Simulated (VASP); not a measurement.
# ZnClF in VASP: further runs

ZnClF is run at these levels: PBE, PBEsol, LDA, r2SCAN; tasks: relaxation of cell and atoms.

Everything below comes from runs of VASP 6.6.1. Logs are shortened: lines on timing, memory, paths and dates and some standing lists are left out, and cuts for length are marked.

### Step 1. The cell of the first run

The cell holds a slab with vacuum, 3 atoms: a = 2.799 Å, b = 2.799 Å, c = 18.000 Å, α = 90.00°, β = 90.00°, γ = 120.00°.

### Step 2. Relaxation of cell and atoms, PBE

The input, INCAR:

```
ALGO = Normal
DIPOL = 0.5 0.5 0.500
EDIFF = 1E-7
EDIFFG = -0.005
ENCUT = 700
GGA = PE
GGA_COMPAT = F
IBRION = 2
IDIPOL = 3
ISIF = 3
ISMEAR = -1
LASPH = T
LATTICE_CONSTRAINTS = .TRUE. .TRUE. .FALSE.
LCHARG = F
LDIPOL = T
LREAL = F
LWAVE = F
NELM = 120
NELMDL = -8
NELMIN = 4
NSW = 80
PREC = Accurate
SIGMA = 0.02
```

The input, KPOINTS:

```
k-points
0
Gamma
  12 12 1
```

The input, POSCAR:

```
ZnClF
1.0
    2.7990386800      0.0000000000      0.0000000000
   -1.3995193400      2.4240386031      0.0000000000
    0.0000000000      0.0000000000     18.0000000000
Zn F Cl
1 1 1
Direct
    0.0000000000      0.0000000000      0.5000000000
    0.3333333333      0.6666666667      0.5631864366
    0.6666666667      0.3333333333      0.4368135634
```

Potentials or basis: VASP PAW PBE potentials, release 64 (Zn, F, Cl).

Launch:

```bash
cat potpaw_PBE.64/Zn/POTCAR potpaw_PBE.64/F/POTCAR potpaw_PBE.64/Cl/POTCAR > POTCAR
mpirun -np 1 vasp_std > vasp.out
```

OUTCAR:

```text
EDIFF = 1E-7
   EDIFFG = -0.005
   ENCUT = 700
   GGA = PE
   IBRION = 2
   ISIF = 3
   ISMEAR = -1
   LASPH = T
   LREAL = F
   NELM = 120
   NELMDL = -8
   NELMIN = 4
   NSW = 80
   PREC = Accurate

 ion  position               nearest neighbor table
   1  0.000  0.000  0.500-   2 1.98   3 1.98   3 1.98   2 1.98   3 1.98   2 1.98
   2  0.333  0.667  0.563-   1 1.98   1 1.98   1 1.98
   3  0.667  0.333  0.437-   1 1.98   1 1.98   1 1.98

  LATTYP: Found a hexagonal cell.
 ALAT       =     2.7990386800
 C/A-ratio  =     6.4307792988

  Lattice vectors:

 A1 = (   2.7990386800,   0.0000000000,   0.0000000000)
 A2 = (  -1.3995193400,   2.4240386031,   0.0000000000)
 A3 = (   0.0000000000,   0.0000000000,  18.0000000000)

Analysis of symmetry for initial positions (statically):
=====================================================================
 Subroutine PRICEL returns:
 Original cell was already a primitive cell.

 Routine SETGRP: Setting up the symmetry group for a
 hexagonal supercell.

 Subroutine GETGRP returns: Found  6 space group operations
 (whereof  6 operations were pure point group operations)
 out of a pool of 24 trial point group operations.

The static configuration has the point symmetry C_3v.

Analysis of symmetry for dynamics (positions and initial velocities):
=====================================================================
 Subroutine PRICEL returns:
 Original cell was already a primitive cell.

 Routine SETGRP: Setting up the symmetry group for a
 hexagonal supercell.

 Subroutine GETGRP returns: Found  6 space group operations
 (whereof  6 operations were pure point group operations)
 out of a pool of 24 trial point group operations.

The dynamic configuration has the point symmetry C_3v.

 Subroutine INISYM returns: Found  6 space group operations
 (whereof  6 operations are pure point group operations),
 and found     1 'primitive' translations

----------------------------------------------------------------------------------------

                                     Primitive cell

  volume of cell :     122.1296

  direct lattice vectors                    reciprocal lattice vectors
     2.799038680  0.000000000  0.000000000     0.357265517  0.206267342  0.000000000
    -1.399519340  2.424038603  0.000000000     0.000000000  0.412534684  0.000000000
     0.000000000  0.000000000 18.000000000     0.000000000  0.000000000  0.055555556

  length of vectors
     2.799038680  2.799038680 18.000000000     0.412534684  0.412534684  0.055555556

  position of ions in fractional coordinates (direct lattice)
     0.000000000  0.000000000  0.500000000
     0.333333333  0.666666667  0.563186437
     0.666666667  0.333333333  0.436813563

  ion indices of the primitive-cell ions
   primitive index   ion index
                 1           1
                 2           2
                 3           3

----------------------------------------------------------------------------------------

 KPOINTS: k-points

Automatic generation of k-mesh.
 Grid dimensions read from file:
 generate k-points for:   12   12    1

 Generating k-lattice:

  Cartesian coordinates                     Fractional coordinates (reciprocal lattice)
     0.029772126  0.017188945  0.000000000     0.083333333  0.000000000  0.000000000
     0.000000000  0.034377890  0.000000000     0.000000000  0.083333333  0.000000000
     0.000000000  0.000000000  0.055555556     0.000000000  0.000000000  1.000000000

  Length of vectors
     0.034377890  0.034377890  0.055555556

  Shift w.r.t. Gamma in fractional coordinates (k-lattice)
     0.000000000  0.000000000  0.000000000
[... 39 lines left out ...]
   ISPIN  =      1    spin polarized calculation?
   LNONCOLLINEAR =      F non collinear calculations
   LSORBIT =      F    spin-orbit coupling
   LASPH  =      T    aspherical Exc in radial PAW
   ENCUT  =  700.0 eV  51.45 Ry    7.17 a.u.   6.04  6.04 38.83*2*pi/ulx,y,z
   NELM   =    120;   NELMIN=  4; NELMDL= -8     # of ELM steps
   EDIFF  = 0.1E-06   stopping-criterion for ELM
   LREAL  =      F    real-space projection
   EDIFFG = -.5E-02   stopping-criterion for IOM
   NSW    =     80    number of steps for IOM
   IBRION =      2    ionic relax: 0-MD 1-quasi-New 2-CG
   NFREE  =      1    steps in history (QN), initial steepest desc. (CG)
   ISIF   =      3    stress and relaxation
   ISYM   =      2    0-nonsym 1-usesym 2-fastsym
   POTIM  = 0.5000    time-step for ionic-motion
   TEBEG  =    0.0;   TEEND  =   0.0 temperature during run
   PSTRESS=    0.0 pullay stress
   NELECT =      26.0000    total number of electrons
   NUPDOWN=      -1.0000    fix difference up-down
   EMIN   =  10.00;   EMAX   =-10.00  energy-range for DOS
   EFERMI =   0.00;   METHOD = LEGACY
   ISMEAR =    -1;   SIGMA  =   0.02  broadening in eV -4-tet -1-fermi 0-gaus
   EFERMI_NEDOS =   21; number of points for ismear=-14 and -15
   IALGO  =     38    algorithm
   IMIX   =      4    mixing-type and parameters
     AMIX     =   0.40;   BMIX     =  1.00
     AMIX_MAG =   1.60;   BMIX_MAG =  1.00
  volume/ion in A,a.u.               =      40.71       274.72
  Fermi-wavevector in a.u.,A,eV,Ry     =   0.977520  1.847245 13.000983  0.955545
  Thomas-Fermi vector in A             =   2.108224
   LORBIT       =      0    0 simple, 1 ext, 2 COOP (PROOUT), +10 PAW based schemes
   GGA     = PE    functional components
   LHFCALC =     F    Hartree Fock is set to
   AEXX    =    0.0000 exact exchange contribution
   IVDW    =     0    specifies the selected vdW correction
   LEPSILON=     F    determine dielectric tensor
   LRPA    =     F    only Hartree local field effects (RPA)
 conjugate gradient relaxation of ions
 non-spin polarized calculation
  energy-cutoff  :      700.00
  volume of cell :      122.13
 maximum number of plane-waves:      5198
   NGX = 13   NGY = 13   NGZ = 77

--------------------------------------- Ionic step        1  -------------------------------------------

 number of electron      25.9999998 magnetization

 Free energy of the ion-electron system (eV)
  ---------------------------------------------------
  ext. energy  EPLUGINS =         0.00000000
  ---------------------------------------------------
  free energy    TOTEN  =        -5.03820764 eV

  energy without entropy =       -5.03820764  energy(sigma->0) =       -5.03820764

------------------------ aborting loop because EDIFF is reached ----------------------------------------

  FORCE on cell =-STRESS in cart. coord.  units (eV):
  Direction    XX          YY          ZZ          XY          YZ          ZX
  --------------------------------------------------------------------------------------
  -------------------------------------------------------------------------------------
  Total       22.2737830     22.2737830     13.8037223     -0.0000000     -0.0000000      0.0000000
  in kB      292.2022995    292.2022995    181.0864100     -0.0000000     -0.0000000      0.0000000
  external PRESSURE =     255.1636697 kB  Pullay stress =       0.0000000 kB
[... 92 lines left out ...]
  FREE ENERGIE OF THE ION-ELECTRON SYSTEM (eV)
  ---------------------------------------------------
  free  energy   TOTEN  =        -9.4226274196 eV

  energy  without entropy=       -9.4226274196  energy(sigma->0) =       -9.42262742

[... ionic steps 4 to 7 ...]

--------------------------------------- Ionic step        8  -------------------------------------------

 number of electron      25.9999978 magnetization

------------------------ aborting loop because EDIFF is reached ----------------------------------------

 vacuum level on the upper side and lower side of the slab       (xc-potential included)         0.081        -0.095

  FORCE on cell =-STRESS in cart. coord.  units (eV):
  Direction    XX          YY          ZZ          XY          YZ          ZX
  --------------------------------------------------------------------------------------
  -------------------------------------------------------------------------------------
  Total        0.1398573      0.1398573      0.0060279      0.0000000      0.0000000      0.0000000
  in kB        1.2501744      1.2501744      0.0538834      0.0000000      0.0000000      0.0000000
  external PRESSURE =       0.8514107 kB  Pullay stress =       0.0000000 kB
[... 18 lines left out ...]
  FREE ENERGIE OF THE ION-ELECTRON SYSTEM (eV)
  ---------------------------------------------------
  free  energy   TOTEN  =        -9.5038528897 eV

  energy  without entropy=       -9.5038528897  energy(sigma->0) =       -9.50385289

 dipolmoment           0.000000      0.000000      0.000163 electrons x Angstroem

--------------------------------------- Ionic step        9  -------------------------------------------

 number of electron      25.9999980 magnetization

------------------------ aborting loop because EDIFF is reached ----------------------------------------
[... 32 lines left out ...]
--------------------------------------- Ionic step       10  -------------------------------------------

 number of electron      25.9999979 magnetization

 dipolmoment           0.000000      0.000000     -0.001027 electrons x Angstroem

 Free energy of the ion-electron system (eV)
  ---------------------------------------------------
  ext. energy  EPLUGINS =         0.00000000
  ---------------------------------------------------
  free energy    TOTEN  =        -9.50580865 eV

  energy without entropy =       -9.50580865  energy(sigma->0) =       -9.50580865

 E-fermi :  -5.0455     XC(G=0):  -3.1104

 val. band max:       -5.4443928597   @ k =   0.0000   0.0000   0.0000
 cond. band min:      -1.9603464471   @ k =   0.0000   0.0000   0.0000
 fundamental gap:      3.4840464126
 Fermi energy:        -5.0455131318

 k-point     1 :       0.0000    0.0000    0.0000
  band No.  band energies     occupation
      1     -26.9706      2.00000
      2     -19.6091      2.00000
      3     -10.7320      2.00000
      4     -10.7320      2.00000
      5     -10.6096      2.00000
      6      -9.9579      2.00000
[... 359 lines left out ...]
      6     -10.0536      2.00000
[... 9 lines left out ...]
     16       4.3093      0.00000
     17       4.7685      0.00000

------------------------ aborting loop because EDIFF is reached ----------------------------------------

 vacuum level on the upper side and lower side of the slab       (xc-potential included)        -0.121        -0.074

  FORCE on cell =-STRESS in cart. coord.  units (eV):
  Direction    XX          YY          ZZ          XY          YZ          ZX
  --------------------------------------------------------------------------------------
  -------------------------------------------------------------------------------------
  Total        0.0015177      0.0015177     -0.0611719     -0.0000000      0.0000000      0.0000000
  in kB        0.0135013      0.0135013     -0.5441688     -0.0000000      0.0000000      0.0000000
  external PRESSURE =      -0.1723887 kB  Pullay stress =       0.0000000 kB
[... 18 lines left out ...]
  FREE ENERGIE OF THE ION-ELECTRON SYSTEM (eV)
  ---------------------------------------------------
  free  energy   TOTEN  =        -9.5058086482 eV

  energy  without entropy=       -9.5058086481  energy(sigma->0) =       -9.50580865

 reached required accuracy - stopping structural energy minimisation

 vacuum level on the upper side and lower side of the slab         1.997         2.039
```

Run time: 5.7 min. Hardware: 1 thread of Intel Xeon 6975P-C (Granite Rapids), shared host; peak memory 0.34 GiB.

Results:

* Free energy: -9.5058 eV
* Relaxed cell: a = 3.399 Å, b = 3.399 Å, c = 18.000 Å, α = 90.00°, β = 90.00°, γ = 120.00°
* Space group after relaxing (to 0.1 Å): P3m1 (No. 156)
* Energy gained by relaxing: 1489.2 meV/atom
* Ionic steps: 10
* Largest force after relaxing: 0.003 eV/Å
* Band gap on the k mesh: 3.48 eV

Forces on the atoms (eV/Å):
```
Zn   0.000  0.000 -0.001
F    0.000  0.000 -0.002
Cl   0.000  0.000  0.003
```

The path:
```
step  energy change (eV)  largest force (eV/Å)  pressure (GPa)  volume (Å³)
   1              0.0000               10.0475           25.52       122.13
   2             -2.8080                2.2427           -4.08       225.29
   3             -4.3844                0.6501            0.04       168.79
   4             -4.3835                0.7308           -0.13       169.80
   5             -4.4189                0.5620           -0.31       173.40
   6             -4.4451                0.5001           -0.61       180.74
   7             -4.4653                0.1974            0.00       179.41
   8             -4.4656                0.1897            0.09       179.24
   9             -4.4676                0.0128           -0.02       180.16
  10             -4.4676                0.0033           -0.02       180.11
```

Final structure:
```xyz
3
Lattice="3.3991 0.0000 0.0000 -1.6995 2.9437 0.0000 0.0000 0.0000 18.0000" Properties=species:S:1:pos:R:3 pbc="T T T"
Zn    0.0000    0.0000    9.1680
F     0.0000    1.9625   10.0873
Cl    1.6995    0.9812    7.7447
```

Caveat: the volume moved by over 15 % at a fixed basis, so the end points are rough; the relaxation moved the vacuum too, so the length across it says nothing of the material.

### Step 3. Relaxation of cell and atoms, PBEsol

This run uses another cell than the first one.

The input, INCAR:

```
SYSTEM = ZnClF
  PREC = Accurate
  ENCUT = 700
  EDIFF = 1E-7
  ISMEAR = -1
  SIGMA = 0.02
  LREAL = .False.
  LASPH = .True.
  NELM = 120
  ALGO = Normal
  ISIF = 3
  LWAVE = .False.
  LCHARG = .False.
  LDIPOL = .True.
  IDIPOL = 3
  DIPOL = 0.5 0.5 0.317
  GGA = PS
  IBRION = 2
  NSW = 80
  EDIFFG = -0.005
  GGA_COMPAT = .False.
  NELMIN = 4
  NELMDL = -8
  LATTICE_CONSTRAINTS = .TRUE. .TRUE. .FALSE.
```

The input, KPOINTS:

```
regular mesh
0
Gamma
  12 12 1
  0 0 0
```

The input, POSCAR:

```
ZnClF
1.0
    3.4023583732      0.0000000000      0.0000000000
   -1.7011791866      2.9465287840      0.0000000000
    0.0000000000      0.0000000000     28.3494234352
Zn F Cl
1 1 1
Direct
    0.0000000000      0.0000000000      0.3234018744
    0.3333333333      0.6666666667      0.3556394142
    0.6666666667      0.3333333333      0.2733590331
```

Potentials or basis: VASP PAW PBE potentials, release 64 (Zn, F, Cl).

Launch:

```bash
cat potpaw_PBE.64/Zn/POTCAR potpaw_PBE.64/F/POTCAR potpaw_PBE.64/Cl/POTCAR > POTCAR
mpirun -np 1 vasp_std > vasp.out
```

OUTCAR:

```text
SYSTEM = ZnClF
   PREC = Accurate
   ENCUT = 700
   EDIFF = 1E-7
   ISMEAR = -1
   LREAL = .False.
   LASPH = .True.
   NELM = 120
   ISIF = 3
   GGA = PS
   IBRION = 2
   NSW = 80
   EDIFFG = -0.005
   NELMIN = 4
   NELMDL = -8

 ion  position               nearest neighbor table
   1  0.000  0.000  0.323-   2 2.17   2 2.17   2 2.17   3 2.42   3 2.42   3 2.42
   2  0.333  0.667  0.356-   1 2.17   1 2.17   1 2.17
   3  0.667  0.333  0.273-   1 2.42   1 2.42   1 2.42

  LATTYP: Found a hexagonal cell.
 ALAT       =     3.4023583732
 C/A-ratio  =     8.3322861162

  Lattice vectors:

 A1 = (   3.4023583732,   0.0000000000,   0.0000000000)
 A2 = (  -1.7011791866,   2.9465287840,   0.0000000000)
 A3 = (   0.0000000000,   0.0000000000,  28.3494234352)

Analysis of symmetry for initial positions (statically):
=====================================================================
 Subroutine PRICEL returns:
 Original cell was already a primitive cell.

 Routine SETGRP: Setting up the symmetry group for a
 hexagonal supercell.

 Subroutine GETGRP returns: Found  6 space group operations
 (whereof  6 operations were pure point group operations)
[... 275 lines left out ...]

--------------------------------------- Ionic step        8  -------------------------------------------

 number of electron      25.9999995 magnetization

------------------------ aborting loop because EDIFF is reached ----------------------------------------
[... 69 lines left out ...]
--------------------------------------- Ionic step       10  -------------------------------------------

 number of electron      25.9999995 magnetization

 dipolmoment           0.000000      0.000000     -0.000351 electrons x Angstroem

 Free energy of the ion-electron system (eV)
  ---------------------------------------------------
  ext. energy  EPLUGINS =         0.00000000
  ---------------------------------------------------
  free energy    TOTEN  =       -10.29952855 eV

  energy without entropy =      -10.29952855  energy(sigma->0) =      -10.29952855

 E-fermi :  -5.5535     XC(G=0):  -2.0241

 val. band max:       -6.0391170235   @ k =   0.0000   0.0000   0.0000
 cond. band min:      -2.5556719168   @ k =   0.0000   0.0000   0.0000
 fundamental gap:      3.4834451067
 Fermi energy:        -5.5534842201

 k-point     1 :       0.0000    0.0000    0.0000
  band No.  band energies     occupation
      1     -27.7845      2.00000
      2     -20.4798      2.00000
      3     -11.5535      2.00000
      4     -11.5535      2.00000
      5     -11.4672      2.00000
      6     -10.6404      2.00000
[... 359 lines left out ...]
      6     -10.7704      2.00000
[... 9 lines left out ...]
     16       3.6684      0.00000
     17       4.2280      0.00000

------------------------ aborting loop because EDIFF is reached ----------------------------------------

 vacuum level on the upper side and lower side of the slab       (xc-potential included)        -0.011        -0.005

  FORCE on cell =-STRESS in cart. coord.  units (eV):
  Direction    XX          YY          ZZ          XY          YZ          ZX
  --------------------------------------------------------------------------------------
  -------------------------------------------------------------------------------------
  Total       -0.0047131     -0.0047131     -0.0564178      0.0000000      0.0000000      0.0000000
  in kB       -0.0275684     -0.0275684     -0.3300082      0.0000000      0.0000000      0.0000000
  external PRESSURE =      -0.1283817 kB  Pullay stress =       0.0000000 kB
[... 18 lines left out ...]
  FREE ENERGIE OF THE ION-ELECTRON SYSTEM (eV)
  ---------------------------------------------------
  free  energy   TOTEN  =       -10.2995285484 eV

  energy  without entropy=      -10.2995285484  energy(sigma->0) =      -10.29952855

 reached required accuracy - stopping structural energy minimisation

 vacuum level on the upper side and lower side of the slab         1.360         1.366
```

CONTCAR:

```text
ZnClF
   1.00000000000000
     3.3401305009258602    0.0000000000000000    0.0000000000000000
    -1.6700652504629301    2.8926378657854981    0.0000000000000000
     0.0000000000000000    0.0000000000000000   28.3494234351999985
  Zn              F               Cl
     1     1     1
Direct
     1.0000000000000000    1.0000000000000000    0.3233005805000647
     0.3333333332999970    0.6666666667000030    0.3554928700101900
     0.6666666667000030    0.3333333332999970    0.2736068711897426

  0.00000000E+00  0.00000000E+00  0.00000000E+00
  0.00000000E+00  0.00000000E+00  0.00000000E+00
  0.00000000E+00  0.00000000E+00  0.00000000E+00
```

Run time: 13 min. Hardware: 1 thread of Intel Xeon 6975P-C (Granite Rapids), shared host; peak memory 0.66 GiB.

What came out:

```
Free energy                           : -10.2995 eV
Relaxed cell                          : a = 3.340 Å, b = 3.340 Å, c = 28.349 Å, α = 90.00°, β = 90.00°, γ = 120.00°
Space group after relaxing (to 0.1 Å) : P3m1 (No. 156)
Energy gained by relaxing             : 8.1 meV/atom
Ionic steps                           : 10
Largest force after relaxing          : 0.003 eV/Å
Band gap on the k mesh                : 3.48 eV
```

Forces in eV/Å, atoms in the order of the input:
```
Zn   0.000  0.000  0.003
F    0.000  0.000 -0.001
Cl   0.000  0.000 -0.002
```

Step by step:
| step | energy change (eV) | largest force (eV/Å) | pressure (GPa) | volume (Å³) |
| --- | --- | --- | --- | --- |
| 1 | 0.0000 | 0.3115 | -0.58 | 284.21 |
| 2 | -0.0235 | 0.0925 | 0.08 | 273.42 |
| 3 | -0.0240 | 0.0394 | -0.01 | 274.72 |
| 4 | -0.0240 | 0.0319 | -0.02 | 274.90 |
| 5 | -0.0241 | 0.0181 | -0.02 | 274.67 |
| 6 | -0.0241 | 0.0207 | -0.02 | 274.30 |
| 7 | -0.0241 | 0.0256 | -0.02 | 274.23 |
| 8 | -0.0242 | 0.0092 | 0.00 | 273.81 |
| 9 | -0.0242 | 0.0099 | 0.00 | 273.83 |
| 10 | -0.0242 | 0.0033 | -0.01 | 273.91 |

Final structure:
```
Zn F Cl
1.0
     3.34013    0.00000    0.00000
    -1.67007    2.89264    0.00000
     0.00000    0.00000   28.34942
Zn F Cl
1 1 1
Direct
  0.00000 0.00000 0.32330
  0.33333 0.66667 0.35549
  0.66667 0.33333 0.27361
```

Caveat: the relaxation moved the vacuum too, so the length across it says nothing of the material; the PAW data sets were made with another functional, which shifts forces and pressure a little.

[end of part 1 of 2]
